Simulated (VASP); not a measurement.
Wanted: the native input for a VASP 6.6.1 run.

```yaml
Task: single point
Functional: PBE
Dispersion: D3(BJ)
Potentials_or_basis: VASP PAW PBE potentials, release 64 (N, H, O, C)
Cutoff: 520 eV
k_mesh: 1 × 1 × 1
Occupations: fermi-dirac, width 0.02 eV
Spin: no spin polarisation
Dipole_correction: no
Further_INCAR_settings: LREAL = Auto; ALGO = Normal; EDIFF = 1e-06; NBANDS = 87
```

The structure of H9C3NO6 lies in POSCAR:

```
H9C3NO6
1.0
    7.1452640000      0.0000000000      0.0000000000
    0.0000000000      7.1452640000      0.0000000000
    0.0000000000      0.0000000000      7.1452640000
N H O C
2 18 12 6
Direct
    0.4130288258      0.2017420210      0.7987248617
    0.1256076752      0.1275810103      0.0955598002
    0.5031304652      0.1980472660      0.6835016873
    0.3531290096      0.3220734741      0.8178004340
    0.4944393937      0.1269652178      0.9156414655
    0.1150272404      0.1829743450     -0.0576885613
    0.2587308181      0.1078616549      0.1398128886
    0.0407962533      0.0052902174      0.1173224670
   -0.0291241863      0.7805449876      0.3361947158
    0.0796331668      1.0745299264      0.5658993146
   -0.2415586044      0.4554765226      1.0146581008
    0.1439275022      0.8329153408      0.8378696714
    0.3771309220      0.6093966577      0.7517426928
    0.6851111449      0.7602518255      0.9716505926
    0.4880155583     -0.1149292734      0.2394453165
    0.6565467700      0.1030752678      0.5307431608
    1.1119533162      0.4569180369      0.4773091659
    0.6545174538      0.3337455411      0.3995933530
    0.0548195280      0.1940726053      0.1935127939
    0.3769349880      0.5412116333      0.3569077364
   -0.0303837619      0.9151376352      0.3818613280
    0.2519850911      0.8391712329      0.5152923671
   -0.0380111917      0.6765040452      1.0060510011
    0.1380634781      0.5590136348      0.7477820274
    0.5211983770      0.6303895839      0.7743310814
    0.4063110894      0.8054006122      1.0278696490
    0.5863184341     -0.1125360798      0.3443119806
    0.4422089933      0.1643466218      0.3448717920
    0.7765983174      0.5986622748      0.3523872596
    0.7146271992      0.3657807465      0.1365939733
    0.1139775941      0.4131687786      0.3511276840
    0.2951885333      0.4726487363      0.1053005179
    0.1217309815      0.9364944388      0.5075529749
    0.0706202038      0.6893097302      0.8528446255
    0.5371809915      0.7290423419      0.9276354240
    0.5664311354      0.0583323443      0.4110275002
    0.7221146762      0.4499623807      0.3087079778
    0.2771486120      0.4637057497      0.2683035924
```

One way to write it, as run:

INCAR

```
SYSTEM = H9C3NO6
ALGO = Normal ; EDIFF = 1E-6
ENCUT = 520 ; GGA = PE
GGA_COMPAT = .FALSE. ; ISIF = 2
ISMEAR = -1 ; IVDW = 12
LASPH = .TRUE. ; LCHARG = .TRUE.
LELF = .TRUE. ; LREAL = Auto
LVHAR = .TRUE. ; LWAVE = .FALSE.
NBANDS = 87 ; NELM = 120
PREC = Accurate ; SIGMA = 0.02
```

KPOINTS

```
k-points
0
G
  1 1 1
  0 0 0
```

Potentials or basis: VASP PAW PBE potentials, release 64 (N, H, O, C).

Command:

```bash
$ cat potpaw_PBE.64/N/POTCAR potpaw_PBE.64/H/POTCAR potpaw_PBE.64/O/POTCAR potpaw_PBE.64/C/POTCAR > POTCAR
$ mpirun -np 1 vasp_gam > vasp.out
```

It gave:

- Pressure: -0.6 GPa
- Largest force: 5.997 eV/Å
- Band gap on the k mesh: 3.45 eV
- Dispersion energy per atom: -0.058 eV

Caveat: the k points lie up to 0.88 Å⁻¹ apart.

It took 69 s on 1 thread of Intel Xeon 8481C, with other jobs on the host, peak memory 0.38 GiB.
